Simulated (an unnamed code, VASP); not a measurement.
One calculation of Au, two programs

```
Au
1.0
     2.90000    0.00000    0.00000
    -1.45000    2.51147    0.00000
     0.00000    0.00000    4.73360
Au
2
Cartesian
  0.0000 1.6743 3.5502
  1.4500 0.8372 1.1834
```

Change from the starting cell: z stretched by -3 %, ions relaxed.

Alike in both runs: functional PBE; k mesh 18 × 18 × 10; occupations fermi-dirac, width 0.05 eV; no spin polarisation.

The unnamed code relaxed the structure, and its values are those at the end. VASP's run is a single point on that final structure, the one shown.

|  | VASP | unnamed code |
| --- | --- | --- |
| version | VASP 6.6.1 | unnamed code |
| potentials or method | VASP PAW PBE potentials, release 64 (Au) | plane-wave PAW, scalar-relativistic |
| plane-wave cutoff (eV) | 500 | 420 |
| valence electrons in the cell | 22 | 38 |

VASP gave:

- pressure (GPa): 6.5

Question: Estimate the unnamed code's values.

Answer: Pressure (GPa): 6.8.

With one functional, cell and mesh, what is left measures potentials, basis and numerics. VASP's potentials hold 22 valence electrons a cell and the unnamed code's 38, so a difference there can come from the potentials and not from the codes. The unnamed code's warnings: stress scf threshold loose.

Neither program's run includes spin-orbit coupling.

Time and hardware:

- unnamed code: 20 s of wall time on 1 thread of an Intel Xeon at 2.5 GHz (Skylake/Cascade Lake), started by `dft run input.yaml --threads 1 --pin off --max-ram 3072MiB --backend cpu --events-out ev --progress --plain --runs-dir out`.

Each time is that of a single run on a shared host, so it is rough. The unnamed code's time covers its whole relaxation. The unnamed code was a development build.
